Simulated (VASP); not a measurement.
# BaZrO3 (Pm-3m) in VASP: a series of runs

BaZrO3 is run at these levels: PBE+D3(BJ); tasks: single point.

All numbers are computed with VASP 6.6.1; they aren't measurements. Logs are shortened: lines on timing, memory, paths and dates and some standing lists are left out, and cuts for length are marked.

## (1) The cell of the first run

The structure is cubic, space group Pm-3m (No. 221). Conventional cell: a = 4.212 Å, b = 4.212 Å, c = 4.212 Å, α = 90.00°, β = 90.00°, γ = 90.00°. Ba (site symmetry m-3m) has 12 O at 2.98 Å and 8 Zr at 3.65 Å within 3.9 Å. Within 2.8 Å of Zr (site symmetry m-3m) lie 6 O at 2.11 Å. O (site symmetry 4/mmm) has 2 Zr at 2.11 Å within 2.8 Å.

## (2) Single point, PBE+D3(BJ)

INCAR reads:

```
SYSTEM = BaZrO3
ALGO     = Normal         ! electronic algorithm
EDIFF    = 1E-6           ! SCF threshold, eV
ENCUT    = 600            ! plane-wave cutoff, eV
GGA      = PE             ! functional
GGA_COMPAT= .False.      
ISIF     = 2              ! what is computed and relaxed
ISMEAR   = 0              ! smearing method
IVDW     = 12             ! dispersion correction
LASPH    = .True.         ! aspherical terms in the spheres
LCHARG   = .True.         ! write CHGCAR
LELF     = .True.         ! ELF
LREAL    = .False.        ! projectors in reciprocal space
LVHAR    = .True.       
LWAVE    = .False.        ! write WAVECAR
NBANDS   = 28             ! bands
NELM     = 120            ! most SCF steps
PREC     = Accurate       ! precision mode
SIGMA    = 0.1            ! smearing width, eV
```

KPOINTS reads:

```
k-points
0
Gamma
  4 4 4
  0 0 0
```

POSCAR reads:

```
BaZrO3
1.0
    4.2123871500      0.0000000000      0.0000000000
    0.0000000000      4.2123871500      0.0000000000
    0.0000000000      0.0000000000      4.2123871500
Ba Zr O
1 1 3
Direct
    0.0000000000      0.0000000000      0.0000000000
    0.5000000000      0.5000000000      0.5000000000
    0.5000000000      0.0000000000      0.5000000000
    0.5000000000      0.5000000000      0.0000000000
    0.0000000000      0.5000000000      0.5000000000
```

Potentials or basis: VASP PAW PBE potentials, release 64 (Ba_sv, Zr_sv, O).

On the command line:

```
cat potpaw_PBE.64/Ba_sv/POTCAR potpaw_PBE.64/Zr_sv/POTCAR potpaw_PBE.64/O/POTCAR > POTCAR
mpirun -np 1 vasp_std > vasp.out
```

OUTCAR:

```text
SYSTEM = BaZrO3
   EDIFF = 1E-6
   ENCUT = 600
   GGA = PE
   ISIF = 2
   ISMEAR = 0
   IVDW = 12
   LASPH = .True.
   LREAL = .False.
   NELM = 120
   PREC = Accurate
 IVDW          = 12

 ion  position               nearest neighbor table
   1  0.000  0.000  0.000-   3 2.98   4 2.98   5 2.98   3 2.98   5 2.98   4 2.98   5 2.98   5 2.98
                             3 2.98   4 2.98   3 2.98   4 2.98   2 3.65   2 3.65   2 3.65   2 3.65
   2  0.500  0.500  0.500-   3 2.11   4 2.11   5 2.11   4 2.11   3 2.11   5 2.11   1 3.65   1 3.65
                             1 3.65   1 3.65   1 3.65   1 3.65   1 3.65   1 3.65
   3  0.500  0.000  0.500-   2 2.11   2 2.11   1 2.98   1 2.98   1 2.98   1 2.98
   4  0.500  0.500  0.000-   2 2.11   2 2.11   1 2.98   1 2.98   1 2.98   1 2.98
   5  0.000  0.500  0.500-   2 2.11   2 2.11   1 2.98   1 2.98   1 2.98   1 2.98

  LATTYP: Found a simple cubic cell.
 ALAT       =     4.2123871500

  Lattice vectors:

 A1 = (   4.2123871500,   0.0000000000,   0.0000000000)
 A2 = (   0.0000000000,   4.2123871500,   0.0000000000)
 A3 = (   0.0000000000,   0.0000000000,   4.2123871500)

Analysis of symmetry for initial positions (statically):
=====================================================================
 Subroutine PRICEL returns:
 Original cell was already a primitive cell.

 Routine SETGRP: Setting up the symmetry group for a
 simple cubic supercell.

 Subroutine GETGRP returns: Found 48 space group operations
 (whereof 48 operations were pure point group operations)
 out of a pool of 48 trial point group operations.

The static configuration has the point symmetry O_h .

Analysis of symmetry for dynamics (positions and initial velocities):
=====================================================================
 Subroutine PRICEL returns:
 Original cell was already a primitive cell.

 Routine SETGRP: Setting up the symmetry group for a
 simple cubic supercell.

 Subroutine GETGRP returns: Found 48 space group operations
 (whereof 48 operations were pure point group operations)
 out of a pool of 48 trial point group operations.

The dynamic configuration has the point symmetry O_h .

 Subroutine INISYM returns: Found 48 space group operations
 (whereof 48 operations are pure point group operations),
 and found     1 'primitive' translations

----------------------------------------------------------------------------------------

                                     Primitive cell

  volume of cell :      74.7455

  direct lattice vectors                    reciprocal lattice vectors
     4.212387150  0.000000000  0.000000000     0.237395084  0.000000000  0.000000000
     0.000000000  4.212387150  0.000000000     0.000000000  0.237395084  0.000000000
     0.000000000  0.000000000  4.212387150     0.000000000  0.000000000  0.237395084

  length of vectors
     4.212387150  4.212387150  4.212387150     0.237395084  0.237395084  0.237395084

  position of ions in fractional coordinates (direct lattice)
     0.000000000  0.000000000  0.000000000
     0.500000000  0.500000000  0.500000000
     0.500000000  0.000000000  0.500000000
     0.500000000  0.500000000  0.000000000
     0.000000000  0.500000000  0.500000000

  ion indices of the primitive-cell ions
   primitive index   ion index
                 1           1
                 2           2
                 3           3
                 4           4
                 5           5

----------------------------------------------------------------------------------------

 KPOINTS: k-points

Automatic generation of k-mesh.
 Grid dimensions read from file:
 generate k-points for:    4    4    4

 Generating k-lattice:

  Cartesian coordinates                     Fractional coordinates (reciprocal lattice)
     0.059348771  0.000000000  0.000000000     0.250000000  0.000000000  0.000000000
     0.000000000  0.059348771  0.000000000     0.000000000  0.250000000  0.000000000
     0.000000000  0.000000000  0.059348771     0.000000000  0.000000000  0.250000000

  Length of vectors
     0.059348771  0.059348771  0.059348771

  Shift w.r.t. Gamma in fractional coordinates (k-lattice)
     0.000000000  0.000000000  0.000000000

 Subroutine IBZKPT returns following result:
 ===========================================

 Found     10 irreducible k-points:

 Following reciprocal coordinates:
            Coordinates               Weight
  0.000000  0.000000  0.000000      1.000000
  0.250000  0.000000  0.000000      6.000000
  0.500000  0.000000  0.000000      3.000000
  0.250000  0.250000  0.000000     12.000000
  0.500000  0.250000  0.000000     12.000000
  0.500000  0.500000  0.000000      3.000000
  0.250000  0.250000  0.250000      8.000000
  0.500000  0.250000  0.250000     12.000000
  0.500000  0.500000  0.250000      6.000000
  0.500000  0.500000  0.500000      1.000000
   k-points           NKPTS =     10   k-points in BZ     NKDIM =     10   number of bands    NBANDS=     28
   number of dos      NEDOS =    301   number of ions     NIONS =      5
   total plane-waves  NPLWV =  46656
   dimension x,y,z NGX =    36 NGY =   36 NGZ =   36
   dimension x,y,z NGXF=    72 NGYF=   72 NGZF=   72
   ions per type =               1   1   3
   NGX,Y,Z   is equivalent  to a cutoff of  14.21, 14.21, 14.21 a.u.
   NGXF,Y,Z  is equivalent  to a cutoff of  28.42, 28.42, 28.42 a.u.
 SYSTEM =  BaZrO3
   PREC   = accura    normal or accurate (medium, high low for compatibility)
   ISTART =      0    job   : 0-new  1-cont  2-samecut
   ICHARG =      2    charge: 1-file 2-atom 10-const
   ISPIN  =      1    spin polarized calculation?
   LNONCOLLINEAR =      F non collinear calculations
   LSORBIT =      F    spin-orbit coupling
   LASPH  =      T    aspherical Exc in radial PAW
   ENCUT  =  600.0 eV  44.10 Ry    6.64 a.u.   8.41  8.41  8.41*2*pi/ulx,y,z
   NELM   =    120;   NELMIN=  2; NELMDL= -5     # of ELM steps
   EDIFF  = 0.1E-05   stopping-criterion for ELM
   LREAL  =      F    real-space projection
   EDIFFG = 0.1E-04   stopping-criterion for IOM
   NSW    =      0    number of steps for IOM
   IBRION =     -1    ionic relax: 0-MD 1-quasi-New 2-CG
   NFREE  =      0    steps in history (QN), initial steepest desc. (CG)
   ISIF   =      2    stress and relaxation
   ISYM   =      2    0-nonsym 1-usesym 2-fastsym
   POTIM  = 0.5000    time-step for ionic-motion
   TEBEG  =    0.0;   TEEND  =   0.0 temperature during run
   PSTRESS=    0.0 pullay stress
   NELECT =      40.0000    total number of electrons
   NUPDOWN=      -1.0000    fix difference up-down
   EMIN   =  10.00;   EMAX   =-10.00  energy-range for DOS
   EFERMI =   0.00;   METHOD = LEGACY
   ISMEAR =     0;   SIGMA  =   0.10  broadening in eV -4-tet -1-fermi 0-gaus
   EFERMI_NEDOS =   21; number of points for ismear=-14 and -15
   IALGO  =     38    algorithm
   IMIX   =      4    mixing-type and parameters
     AMIX     =   0.40;   BMIX     =  1.00
     AMIX_MAG =   1.60;   BMIX_MAG =  1.00
  volume/ion in A,a.u.               =      14.95       100.88
  Fermi-wavevector in a.u.,A,eV,Ry     =   1.329127  2.511686 24.035768  1.766579
  Thomas-Fermi vector in A             =   2.458313
   LORBIT       =      0    0 simple, 1 ext, 2 COOP (PROOUT), +10 PAW based schemes
   GGA     = PE    functional components
   LHFCALC =     F    Hartree Fock is set to
   AEXX    =    0.0000 exact exchange contribution
   IVDW    =    12    specifies the selected vdW correction
   LEPSILON=     F    determine dielectric tensor
   LRPA    =     F    only Hartree local field effects (RPA)
 non-spin polarized calculation
 Gauss-broadening in eV      SIGMA  =   0.10
  energy-cutoff  :      600.00
  volume of cell :       74.75
 maximum number of plane-waves:      2517
 NGX is ok and might be reduce to    36
   NGX = 17   NGY = 17   NGZ = 17

 number of electron      40.0000018 magnetization

 Free energy of the ion-electron system (eV)
  ---------------------------------------------------
  ext. energy  EPLUGINS =         0.00000000
  ---------------------------------------------------
  free energy    TOTEN  =       -41.71161659 eV

  energy without entropy =      -41.71161659  energy(sigma->0) =      -41.71161659

 E-fermi :   4.2192     XC(G=0): -10.6953

 val. band max:        3.6840550788   @ k =   0.5000   0.5000   0.5000
 cond. band min:       6.8348915818   @ k =   0.0000   0.0000   0.0000
 fundamental gap:      3.1508365030
 Fermi energy:         4.2192289990

 k-point     1 :       0.0000    0.0000    0.0000
  band No.  band energies     occupation
      1     -43.4393      2.00000
      2     -21.6790      2.00000
      3     -21.5797      2.00000
      4     -21.5797      2.00000
      5     -21.5797      2.00000
      6     -12.6615      2.00000
[... 20 lines left out ...]
     27      10.9659      0.00000
     28      10.9659      0.00000

 k-point     2 :       0.2500    0.0000    0.0000
  band No.  band energies     occupation
      1     -43.4378      2.00000
      2     -21.8299      2.00000
      3     -21.5765      2.00000
      4     -21.5765      2.00000
      5     -21.5174      2.00000
      6     -12.7068      2.00000
[... 20 lines left out ...]
     27      10.9654      0.00000
     28      11.4982      0.00000

 k-point     3 :       0.5000    0.0000    0.0000
  band No.  band energies     occupation
      1     -43.4362      2.00000
      2     -21.9484      2.00000
      3     -21.5733      2.00000
      4     -21.5733      2.00000
      5     -21.4818      2.00000
      6     -12.8149      2.00000
[... 20 lines left out ...]
     27      10.9439      0.00000
     28      12.1029      0.00000

 k-point     4 :       0.2500    0.2500    0.0000
  band No.  band energies     occupation
      1     -43.4362      2.00000
      2     -21.8201      2.00000
      3     -21.6949      2.00000
      4     -21.5735      2.00000
      5     -21.5030      2.00000
      6     -12.5944      2.00000
[... 20 lines left out ...]
     27      11.6214      0.00000
     28      11.8512      0.00000

 k-point     5 :       0.5000    0.2500    0.0000
  band No.  band energies     occupation
      1     -43.4347      2.00000
      2     -21.8884      2.00000
      3     -21.6923      2.00000
      4     -21.5704      2.00000
      5     -21.5254      2.00000
      6     -12.5995      2.00000
[... 20 lines left out ...]
     27      11.7987      0.00000
     28      12.0194      0.00000

 k-point     6 :       0.5000    0.5000    0.0000
  band No.  band energies     occupation
      1     -43.4332      2.00000
      2     -21.8050      2.00000
      3     -21.8050      2.00000
      4     -21.5923      2.00000
      5     -21.5675      2.00000
      6     -12.4965      2.00000
[... 20 lines left out ...]
     27      12.7601      0.00000
     28      12.7601      0.00000

 k-point     7 :       0.2500    0.2500    0.2500
  band No.  band energies     occupation
      1     -43.4347      2.00000
      2     -21.7922      2.00000
      3     -21.6911      2.00000
      4     -21.6911      2.00000
      5     -21.5104      2.00000
      6     -12.2373      2.00000
[... 20 lines left out ...]
     27      11.9506      0.00000
     28      11.9506      0.00000

 k-point     8 :       0.5000    0.2500    0.2500
  band No.  band energies     occupation
      1     -43.4332      2.00000
      2     -21.8486      2.00000
      3     -21.6897      2.00000
      4     -21.6873      2.00000
      5     -21.5465      2.00000
      6     -12.1894      2.00000
[... 20 lines left out ...]
     27      11.2259      0.00000
     28      12.3577      0.00000

 k-point     9 :       0.5000    0.5000    0.2500
  band No.  band energies     occupation
      1     -43.4317      2.00000
      2     -21.8007      2.00000
      3     -21.8007      2.00000
      4     -21.6849      2.00000
      5     -21.5756      2.00000
      6     -12.0148      2.00000
[... 20 lines left out ...]
     27      11.7083      0.00000
     28      12.9683      0.00000

 k-point    10 :       0.5000    0.5000    0.5000
  band No.  band energies     occupation
      1     -43.4302      2.00000
      2     -21.7963      2.00000
      3     -21.7963      2.00000
      4     -21.7963      2.00000
      5     -21.5588      2.00000
      6     -11.4906      2.00000
[... 20 lines left out ...]
     27      12.7281      0.00000
     28      12.7281      0.00000

------------------------ aborting loop because EDIFF is reached ----------------------------------------

 Edisp (eV)   -1.21044

 E8    (eV) :    -0.5669

  FORCE on cell =-STRESS in cart. coord.  units (eV):
  Direction    XX          YY          ZZ          XY          YZ          ZX
  --------------------------------------------------------------------------------------
  -------------------------------------------------------------------------------------
  Total      -0.08474    -0.08474    -0.08474     0.00000    -0.00000     0.00000
  in kB      -1.81644    -1.81644    -1.81644     0.00000    -0.00000     0.00000
  external pressure =       -1.82 kB  Pullay stress =        0.00 kB

 VOLUME and BASIS-vectors are now :
 -----------------------------------------------------------------------------
  energy-cutoff  :      600.00
  volume of cell :       74.75
      direct lattice vectors                 reciprocal lattice vectors
     4.212387150  0.000000000  0.000000000     0.237395084  0.000000000  0.000000000
     0.000000000  4.212387150  0.000000000     0.000000000  0.237395084  0.000000000
     0.000000000  0.000000000  4.212387150     0.000000000  0.000000000  0.237395084

 POSITION                                       TOTAL-FORCE (eV/Angst)
 -----------------------------------------------------------------------------------
      0.00000      0.00000      0.00000         0.000000      0.000000      0.000000
      2.10619      2.10619      2.10619         0.000000      0.000000      0.000000
      2.10619      0.00000      2.10619         0.000000      0.000000      0.000000
      2.10619      2.10619      0.00000         0.000000      0.000000      0.000000
      0.00000      2.10619      2.10619         0.000000      0.000000      0.000000
 -----------------------------------------------------------------------------------
    total drift:                                0.000000      0.000000      0.000000

  FREE ENERGIE OF THE ION-ELECTRON SYSTEM (eV)
  ---------------------------------------------------
  free  energy   TOTEN  =       -42.9220537288 eV

  energy  without entropy=      -42.9220537288  energy(sigma->0) =      -42.92205373
```

Run time: 28 s. Hardware: 1 thread of Intel Xeon (Emerald Rapids), shared host; peak memory 0.22 GiB.

What came out:

```yaml
Free_energy: -42.9221 eV
Pressure: -0.2 GPa
Band_gap_on_the_k_mesh: 3.15 eV (least direct gap 3.39 eV)
Dispersion_energy_per_atom: -0.242 eV
```

Caveat: spin-orbit coupling is left out, which moves the levels of the heavy elements. A k mesh can miss the band edges.

## (3) Single point, PBE+D3(BJ)

This run uses another cell than the first one, of 14.85 Å³/atom.

INCAR reads:

```
PREC     = Accurate       # precision mode
ENCUT    = 600            # plane-wave cutoff, eV
EDIFF    = 1E-6           # SCF threshold, eV
ISMEAR   = 0              # smearing method
SIGMA    = 0.02           # smearing width, eV
LREAL    = False          # projectors in reciprocal space
LASPH    = True           # aspherical terms in the spheres
NELM     = 120            # most SCF steps
ALGO     = Normal         # electronic algorithm
ISIF     = 2              # what is computed and relaxed
LWAVE    = False          # write WAVECAR
LCHARG   = True           # write CHGCAR
GGA      = PE             # functional
IVDW     = 12             # dispersion correction
LELF     = True           # ELF
LVHAR    = True         
NBANDS   = 28             # bands
GGA_COMPAT= False
```

KPOINTS reads:

```
regular mesh
0
Gamma
  6 6 6
```

POSCAR, as its differences from that of step 2:

```diff
@@ -2,5 +2,5 @@
 1.0
-    4.2123871500      0.0000000000      0.0000000000
-    0.0000000000      4.2123871500      0.0000000000
-    0.0000000000      0.0000000000      4.2123871500
+    4.2029265822      0.0000000000      0.0000000000
+    0.0000000000      4.2029265822      0.0000000000
+    0.0000000000      0.0000000000      4.2029265822
 Ba Zr O
```

Potentials or basis: VASP PAW PBE potentials, release 64 (Ba_sv, Zr_sv, O).

On the command line:

```
cat potpaw_PBE.64/Ba_sv/POTCAR potpaw_PBE.64/Zr_sv/POTCAR potpaw_PBE.64/O/POTCAR > POTCAR
mpirun -np 1 vasp_std > vasp.out
```

Run time: 61 s. Hardware: 1 thread of Intel Xeon 8481C, shared host; peak memory 0.25 GiB.

The run converged. Its results:

| Property | Result |
| --- | --- |
| Free energy | -42.9299 eV |
| Pressure | 0.9 GPa |
| Band gap on the k mesh | 3.17 eV (least direct gap 3.41 eV) |
| Dispersion energy per atom | -0.244 eV |

Levels at points of the mesh, in eV from the valence-band top:
| k point | band 16 | band 17 | band 18 | band 19 | band 20 | band 21 | band 22 | band 23 | band 24 | band 25 |
| --- | --- | --- | --- | --- | --- | --- | --- | --- | --- | --- |
| (0.00, 0.00, 0.00) | -0.97 | -0.97 | -0.23 | -0.23 | -0.23 | 3.17 | 3.17 | 3.17 | 4.64 | 4.64 |
| (0.50, 0.00, 0.00) | -1.72 | -1.72 | -1.66 | -0.47 | -0.47 | 3.61 | 5.66 | 5.66 | 6.40 | 6.64 |
| (0.50, 0.50, 0.00) | -2.38 | -0.93 | -0.93 | -0.81 | -0.08 | 5.63 | 5.63 | 6.41 | 6.45 | 7.63 |
| (0.50, 0.50, 0.50) | -2.53 | -2.53 | 0.00 | 0.00 | 0.00 | 5.95 | 5.95 | 5.95 | 6.93 | 6.93 |

Caveat: spin-orbit coupling is left out, which moves the levels of the heavy elements. A k mesh can miss the band edges.
